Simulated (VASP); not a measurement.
# C in VASP: a series of runs

Aim: see how the results for C move with the level of theory and the settings. Levels: PBE, LDA. Tasks: single point.

Program: VASP 6.6.1. These are calculated values, not measurements. Logs are shortened: lines on timing, memory, paths and dates and some standing lists are left out, and cuts for length are marked.

## Step 1: The cell of the first run

The cell holds a slab with vacuum, 4 atoms: a = 2.467 Å, b = 2.467 Å, c = 28.519 Å, α = 90.00°, β = 90.00°, γ = 120.00°.

## Step 2: Single point, PBE

INCAR

```
SYSTEM = C
PREC = Accurate
ENCUT = 520
EDIFF = 1E-6
ISMEAR = 0
SIGMA = 0.05
LREAL = .False.
LASPH = .True.
NELM = 120
ALGO = Normal
ISIF = 2
LWAVE = .False.
LCHARG = .True.
LDIPOL = .True.
IDIPOL = 3
DIPOL = 0.5 0.5 0.500
GGA = PE
LELF = .True.
LVHAR = .True.
LVACPOTAV = .True.
NBANDS = 16
GGA_COMPAT = .False.
NELMDL = -8
```

KPOINTS

```
Automatic mesh
0
Gamma
  15 15 1
  0 0 0
```

POSCAR

```
C
1.0
    2.4665259060      0.0000000000      0.0000000000
   -1.2332629530      2.1360740940      0.0000000000
    0.0000000000      0.0000000000     28.5188120550
C
4
Direct
    0.0000000000      0.0000000000      0.4253266192
    0.6666666667      0.3333333333      0.4253228708
    0.0000000000      0.0000000000      0.5746733808
    0.3333333333      0.6666666667      0.5746771292
```

Potentials or basis: VASP PAW PBE potentials, release 64 (C).

The run is started by

```sh
$ cat potpaw_PBE.64/C/POTCAR > POTCAR
$ mpirun -np 1 vasp_std > vasp.out
```

OUTCAR:

```text
SYSTEM = C
   PREC = Accurate
   ENCUT = 520
   EDIFF = 1E-6
   ISMEAR = 0
   LREAL = .False.
   LASPH = .True.
   NELM = 120
   ISIF = 2
   GGA = PE
   NELMDL = -8

 ion  position               nearest neighbor table
   1  0.000  0.000  0.425-   2 1.42   2 1.42   2 1.42
   2  0.667  0.333  0.425-   1 1.42   1 1.42   1 1.42
   3  0.000  0.000  0.575-   4 1.42   4 1.42   4 1.42
   4  0.333  0.667  0.575-   3 1.42   3 1.42   3 1.42

  LATTYP: Found a hexagonal cell.
 ALAT       =     2.4665259060
 C/A-ratio  =    11.5623403694

  Lattice vectors:

 A1 = (   2.4665259060,   0.0000000000,   0.0000000000)
 A2 = (  -1.2332629530,   2.1360740940,   0.0000000000)
 A3 = (   0.0000000000,   0.0000000000,  28.5188120550)

Analysis of symmetry for initial positions (statically):
=====================================================================
 Subroutine PRICEL returns:
 Original cell was already a primitive cell.

 Routine SETGRP: Setting up the symmetry group for a
 hexagonal supercell.

 Subroutine GETGRP returns: Found 12 space group operations
 (whereof 12 operations were pure point group operations)
 out of a pool of 24 trial point group operations.

The static configuration has the point symmetry D_3d.

Analysis of symmetry for dynamics (positions and initial velocities):
=====================================================================
 Subroutine PRICEL returns:
 Original cell was already a primitive cell.

 Routine SETGRP: Setting up the symmetry group for a
 hexagonal supercell.

 Subroutine GETGRP returns: Found 12 space group operations
 (whereof 12 operations were pure point group operations)
 out of a pool of 24 trial point group operations.

The dynamic configuration has the point symmetry D_3d.

 Subroutine INISYM returns: Found 12 space group operations
 (whereof 12 operations are pure point group operations),
 and found     1 'primitive' translations

----------------------------------------------------------------------------------------

                                     Primitive cell

  volume of cell :     150.2566

  direct lattice vectors                    reciprocal lattice vectors
     2.466525906  0.000000000  0.000000000     0.405428541  0.234074277  0.000000000
    -1.233262953  2.136074094  0.000000000     0.000000000  0.468148555  0.000000000
     0.000000000  0.000000000 28.518812055     0.000000000  0.000000000  0.035064574

  length of vectors
     2.466525906  2.466525906 28.518812055     0.468148555  0.468148555  0.035064574

  position of ions in fractional coordinates (direct lattice)
     0.000000000  0.000000000  0.425326619
     0.666666667  0.333333333  0.425322871
     0.000000000  0.000000000  0.574673381
     0.333333333  0.666666667  0.574677129

  ion indices of the primitive-cell ions
   primitive index   ion index
                 1           1
                 2           2
                 3           3
                 4           4

----------------------------------------------------------------------------------------

 KPOINTS: Automatic mesh

Automatic generation of k-mesh.
 Grid dimensions read from file:
 generate k-points for:   15   15    1

 Generating k-lattice:

  Cartesian coordinates                     Fractional coordinates (reciprocal lattice)
     0.027028569  0.015604952  0.000000000     0.066666667  0.000000000  0.000000000
     0.000000000  0.031209904  0.000000000     0.000000000  0.066666667  0.000000000
     0.000000000  0.000000000  0.035064574     0.000000000  0.000000000  1.000000000

  Length of vectors
     0.031209904  0.031209904  0.035064574

  Shift w.r.t. Gamma in fractional coordinates (k-lattice)
     0.000000000  0.000000000  0.000000000

 Subroutine IBZKPT returns following result:
 ===========================================

 Found     27 irreducible k-points:

 Following reciprocal coordinates:
            Coordinates               Weight
  0.000000  0.000000  0.000000      1.000000
  0.066667  0.000000  0.000000      6.000000
  0.133333  0.000000  0.000000      6.000000
  0.200000  0.000000  0.000000      6.000000
  0.266667  0.000000  0.000000      6.000000
  0.333333  0.000000  0.000000      6.000000
[... 16 lines left out ...]
  0.333333  0.200000  0.000000     12.000000
  0.400000  0.200000  0.000000      6.000000
 [... further k-points ...]
   k-points           NKPTS =     27   k-points in BZ     NKDIM =     27   number of bands    NBANDS=     16
   number of dos      NEDOS =    301   number of ions     NIONS =      4
   total plane-waves  NPLWV =  69984
   dimension x,y,z NGX =    18 NGY =   18 NGZ =  216
   dimension x,y,z NGXF=    36 NGYF=   36 NGZF=  432
   ions per type =               4
   NGX,Y,Z   is equivalent  to a cutoff of  12.13, 12.13, 12.59 a.u.
   NGXF,Y,Z  is equivalent  to a cutoff of  24.26, 24.26, 25.18 a.u.
 SYSTEM =  C
   PREC   = accura    normal or accurate (medium, high low for compatibility)
   ISTART =      0    job   : 0-new  1-cont  2-samecut
   ICHARG =      2    charge: 1-file 2-atom 10-const
   ISPIN  =      1    spin polarized calculation?
   LNONCOLLINEAR =      F non collinear calculations
   LSORBIT =      F    spin-orbit coupling
   LASPH  =      T    aspherical Exc in radial PAW
   ENCUT  =  520.0 eV  38.22 Ry    6.18 a.u.   4.59  4.59 53.03*2*pi/ulx,y,z
   NELM   =    120;   NELMIN=  2; NELMDL= -8     # of ELM steps
   EDIFF  = 0.1E-05   stopping-criterion for ELM
   LREAL  =      F    real-space projection
   EDIFFG = 0.1E-04   stopping-criterion for IOM
   NSW    =      0    number of steps for IOM
   IBRION =     -1    ionic relax: 0-MD 1-quasi-New 2-CG
   NFREE  =      0    steps in history (QN), initial steepest desc. (CG)
   ISIF   =      2    stress and relaxation
   ISYM   =      2    0-nonsym 1-usesym 2-fastsym
   POTIM  = 0.5000    time-step for ionic-motion
   TEBEG  =    0.0;   TEEND  =   0.0 temperature during run
   PSTRESS=    0.0 pullay stress
   NELECT =      16.0000    total number of electrons
   NUPDOWN=      -1.0000    fix difference up-down
   EMIN   =  10.00;   EMAX   =-10.00  energy-range for DOS
   EFERMI =   0.00;   METHOD = LEGACY
   ISMEAR =     0;   SIGMA  =   0.05  broadening in eV -4-tet -1-fermi 0-gaus
   EFERMI_NEDOS =   21; number of points for ismear=-14 and -15
   IALGO  =     38    algorithm
   IMIX   =      4    mixing-type and parameters
     AMIX     =   0.40;   BMIX     =  1.00
     AMIX_MAG =   1.60;   BMIX_MAG =  1.00
  volume/ion in A,a.u.               =      37.56       253.50
  Fermi-wavevector in a.u.,A,eV,Ry     =   0.775956  1.466344  8.192170  0.602107
  Thomas-Fermi vector in A             =   1.878332
   LORBIT       =      0    0 simple, 1 ext, 2 COOP (PROOUT), +10 PAW based schemes
   GGA     = PE    functional components
   LHFCALC =     F    Hartree Fock is set to
   AEXX    =    0.0000 exact exchange contribution
   IVDW    =     0    specifies the selected vdW correction
   LEPSILON=     F    determine dielectric tensor
   LRPA    =     F    only Hartree local field effects (RPA)
 non-spin polarized calculation
 Gauss-broadening in eV      SIGMA  =   0.05
  energy-cutoff  :      520.00
  volume of cell :      150.26
 maximum number of plane-waves:      4096
   NGX =  9   NGY =  9   NGZ =107

 dipolmoment           0.000000      0.000000      0.000000 electrons x Angstroem

 number of electron      15.9999995 magnetization

 dipolmoment           0.000000      0.000000     -0.000000 electrons x Angstroem

 Free energy of the ion-electron system (eV)
  ---------------------------------------------------
  ext. energy  EPLUGINS =         0.00000000
  ---------------------------------------------------
  free energy    TOTEN  =       -36.90023699 eV

  energy without entropy =      -36.89964999  energy(sigma->0) =      -36.89994349

 E-fermi :  -2.1426     XC(G=0):  -2.8378

 val. band max:       -2.1426800997   @ k =   0.3333   0.3333   0.0000
 cond. band min:      -2.0758556025   @ k =   0.3333   0.3333   0.0000
 fundamental gap:      0.0668244972
 Fermi energy:        -2.1426335808

 k-point     1 :       0.0000    0.0000    0.0000
  band No.  band energies     occupation
      1     -21.6677      2.00000
      2     -21.6496      2.00000
      3      -9.8755      2.00000
      4      -9.6330      2.00000
      5      -5.1879      2.00000
      6      -5.1879      2.00000
[... 8 lines left out ...]
     15       3.8619      0.00000
     16       4.9782      0.00000

 k-point     2 :       0.0667    0.0000    0.0000
  band No.  band energies     occupation
      1     -21.5627      2.00000
      2     -21.5447      2.00000
      3      -9.7495      2.00000
      4      -9.5084      2.00000
      5      -5.6123      2.00000
      6      -5.6114      2.00000
[... 8 lines left out ...]
     15       4.0061      0.00000
     16       5.1209      0.00000

 k-point     3 :       0.1333    0.0000    0.0000
  band No.  band energies     occupation
      1     -21.2482      2.00000
      2     -21.2307      2.00000
      3      -9.3736      2.00000
      4      -9.1366      2.00000
      5      -6.7398      2.00000
      6      -6.7378      2.00000
[... 8 lines left out ...]
     15       4.4383      0.00000
     16       5.5482      0.00000

 k-point     4 :       0.2000    0.0000    0.0000
  band No.  band energies     occupation
      1     -20.7266      2.00000
      2     -20.7098      2.00000
      3      -8.7545      2.00000
      4      -8.5249      2.00000
      5      -8.2861      2.00000
      6      -8.2828      2.00000
[... 8 lines left out ...]
     15       5.1549      0.00000
     16       6.0585      0.00000
[... 324 lines left out ...]
 k-point    22 :       0.2667    0.2000    0.0000
  band No.  band energies     occupation
      1     -17.8870      2.00000
      2     -17.8742      2.00000
      3     -12.3693      2.00000
      4     -12.3642      2.00000
      5     -10.4273      2.00000
      6     -10.4237      2.00000
[... 8 lines left out ...]
     15       7.9480      0.00000
     16       8.6170      0.00000

 k-point    23 :       0.3333    0.2000    0.0000
  band No.  band energies     occupation
      1     -16.7441      2.00000
      2     -16.7330      2.00000
      3     -13.7918      2.00000
      4     -13.7846      2.00000
      5     -10.8540      2.00000
      6     -10.8495      2.00000
[... 8 lines left out ...]
     15       8.7969      0.00000
     16       9.3223      0.00000

 k-point    24 :       0.4000    0.2000    0.0000
  band No.  band energies     occupation
      1     -15.8163      2.00000
      2     -15.8108      2.00000
      3     -14.8241      2.00000
      4     -14.8203      2.00000
      5     -10.9868      2.00000
      6     -10.9820      2.00000
[... 8 lines left out ...]
     15       9.6234      0.00000
     16       9.7792      0.00000

 [... further k-points ...]
[... 5 lines left out ...]
  --------------------------------------------------------------------------------------
  -------------------------------------------------------------------------------------
  Total        0.1574085      0.1574085     -0.0204483      0.0000000      0.0000000      0.0000000
  in kB        1.6784380      1.6784380     -0.2180389      0.0000000      0.0000000      0.0000000
  external PRESSURE =       1.0462790 kB  Pullay stress =       0.0000000 kB

 VOLUME and BASIS-vectors are now :
 -----------------------------------------------------------------------------
  energy-cutoff  :      520.00
  volume of cell :      150.26
      direct lattice vectors                 reciprocal lattice vectors
     2.466525906  0.000000000  0.000000000     0.405428541  0.234074277  0.000000000
    -1.233262953  2.136074094  0.000000000     0.000000000  0.468148555  0.000000000
     0.000000000  0.000000000 28.518812055     0.000000000  0.000000000  0.035064574

 POSITION                                       TOTAL-FORCE (eV/Angst)
 -----------------------------------------------------------------------------------
      0.00000      0.00000     12.12981         0.000000      0.000000     -0.000479
      1.23326      0.71202     12.12970         0.000000     -0.000000      0.000049
      0.00000      0.00000     16.38900        -0.000000      0.000000      0.000479
     -0.00000      1.42405     16.38911        -0.000000      0.000000     -0.000049
 -----------------------------------------------------------------------------------
    total drift:                               -0.000000      0.000000     -0.000000

  FREE ENERGIE OF THE ION-ELECTRON SYSTEM (eV)
  ---------------------------------------------------
  free  energy   TOTEN  =       -36.9002369880 eV

  energy  without entropy=      -36.8996499870  energy(sigma->0) =      -36.89994349

 vacuum level on the upper side and lower side of the slab         2.106         2.106
```

Run time: 94 s. Hardware: 1 thread of Intel Xeon (Emerald Rapids), shared host; peak memory 0.26 GiB.

Results:

```yaml
Free_energy: -36.9002 eV
Band_gap_on_the_k_mesh: zero (filled and empty bands touch)
```

Levels at points of the mesh, in eV from the Fermi level:
| k point | band 5 | band 6 | band 7 | band 8 | band 9 | band 10 | band 11 | band 12 |
| --- | --- | --- | --- | --- | --- | --- | --- | --- |
| (0.00, 0.00, 0.00) | -3.05 | -3.05 | -3.04 | -3.04 | 3.21 | 3.70 | 4.25 | 4.72 |

## Step 3: Single point, LDA

This run uses another cell than the first one.

INCAR

```
SYSTEM = C
ALGO = Normal
DIPOL = 0.5 0.5 0.500
EDIFF = 1E-6
ENCUT = 520
GGA = CA
GGA_COMPAT = .False.
IDIPOL = 3
ISIF = 2
ISMEAR = 0
LASPH = .True.
LCHARG = .False.
LDIPOL = .True.
LREAL = .False.
LWAVE = .False.
NBANDS = 16
NELM = 120
NELMDL = -8
PREC = Accurate
SIGMA = 0.05
```

KPOINTS

```
k-points
0
Gamma
  15 15 1
  0 0 0
```

POSCAR

```
C
1.0
    2.4653741340      0.0000000000      0.0000000000
   -1.2326870670      2.1350766300      0.0000000000
    0.0000000000      0.0000000000     26.7915898120
C
4
Direct
    0.0000000000      0.0000000000      0.4366465050
    0.6666666667      0.3333333333      0.4366257298
    0.0000000000      0.0000000000      0.5633535050
    0.3333333333      0.6666666667      0.5633742702
```

Potentials or basis: VASP PAW LDA potentials, release 64 (C).

The run is started by

```sh
$ cat potpaw_LDA.64/C/POTCAR > POTCAR
$ mpirun -np 1 vasp_std > vasp.out
```

Wall time 2.6 min (1 thread of Intel Xeon 8481C, shared host); peak memory 0.2 GiB.

The run converged. Its results:

```yaml
Free_energy: -40.3833 eV
Largest_force: 0.011 eV/Å
Band_gap_on_the_k_mesh: zero (filled and empty bands touch)
```

Forces on the atoms (eV/Å):
```
C    0.000  0.000  0.011
C    0.000  0.000  0.009
C    0.000  0.000 -0.011
C    0.000  0.000 -0.009
```

Levels at points of the mesh, in eV from the Fermi level:
| k point | band 6 | band 7 | band 8 | band 9 | band 10 | band 11 |
| --- | --- | --- | --- | --- | --- | --- |
| (0.00, 0.00, 0.00) | -3.02 | -3.01 | -3.01 | 3.50 | 4.04 | 4.61 |

[end of part 1 of 2]

The gap in the log of VASP goes by the Fermi energy; the results here count the filled bands.